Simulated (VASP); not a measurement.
Wanted: the native input for a VASP 6.6.1 run.

```yaml
Task: single point
Functional: LDA
Potentials_or_basis: VASP PAW LDA potentials, release 64 (Hf_pv, Si, O)
Cutoff: 520 eV
k_mesh: 1 × 1 × 1, shifted
Occupations: fermi-dirac, width 0.01 eV
Spin: no spin polarisation
Dipole_correction: no
Further_INCAR_settings: ALGO = Normal; EDIFF = 1e-06; NBANDS = 97
```

The structure of Hf4Si4O17 (a cell with a defect) lies in POSCAR:

```
Hf4Si4O17
1.0
    6.6465279248      0.0000000000      0.0000000000
    0.0000000000      6.6465279248      0.0000000000
    0.0000000000      0.0000000000      6.0147349639
Hf Si O
4 4 17
Direct
   -0.0188262674     -0.0079390418     -0.0146954042
    0.4917082550      0.5061261978      0.4948817056
   -0.0091602519      0.5051516476      0.2467058553
    0.4844930441      0.0004461017      0.7449083033
   -0.0041067929      0.4993062275      0.7456668740
    0.4822624796      0.0026021075      0.2432969462
   -0.0066498164     -0.0056013098      0.4997754952
    0.4910688022      0.5046098603     -0.0054993400
   -0.0073561471      0.8201589983      0.3083460154
    0.4897052683      0.3185758274      0.8144328601
    0.1815010965      0.5292213196      0.5711296154
    0.6613973356     -0.0049219685      0.0544881974
    0.2977913535      0.0008588296      0.0636221512
    0.8127398516      0.4968843117      0.5618962724
    0.0893785876      0.2076203067      0.3809109101
    0.4988965404      0.6859625144      0.8106854548
    0.3059883028      0.5110220239      0.1743217729
    0.8068394264      0.0007253362      0.6763373708
   -0.0223319306      0.6782939836      0.9320879750
    0.4815570074      0.1871308686      0.4260667807
    0.0051297887      0.3119254165      0.9214928145
    0.4921531833      0.8205868026      0.4261650244
    0.1723131029     -0.0303664648      0.6866308735
    0.6726342503      0.5083738122      0.1781478219
    0.8819786197      0.1723467719      0.2772805049
```

These files were run (other wordings do the same):

INCAR

```
PREC = Accurate ; ENCUT = 520
EDIFF = 1E-6 ; ISMEAR = -1
SIGMA = 0.01 ; LREAL = F
LASPH = T ; NELM = 120
ALGO = Normal ; ISIF = 2
LWAVE = F ; LCHARG = F
NBANDS = 97 ; GGA_COMPAT = F
```

KPOINTS

```
Automatic mesh
0
Gamma
  1 1 1
  0.25 0.25 0.25
```

Potentials or basis: VASP PAW LDA potentials, release 64 (Hf_pv, Si, O).

Launch:

```console
$ cat potpaw_LDA.64/Hf_pv/POTCAR potpaw_LDA.64/Si/POTCAR potpaw_LDA.64/O/POTCAR > POTCAR
$ mpirun -np 1 vasp_std > vasp.out
```

Results of the run:

The pressure is -9.9 GPa and the largest force is 0.398 eV/Å. The band gap on the k mesh is 3.66 eV.

Caveat: spin-orbit coupling is left out, which moves the levels of the heavy elements.

It took 2.5 min on 1 thread of Intel(R) Xeon(R) Processor (Emerald Rapids), with other jobs on the host, peak memory 0.3 GiB.
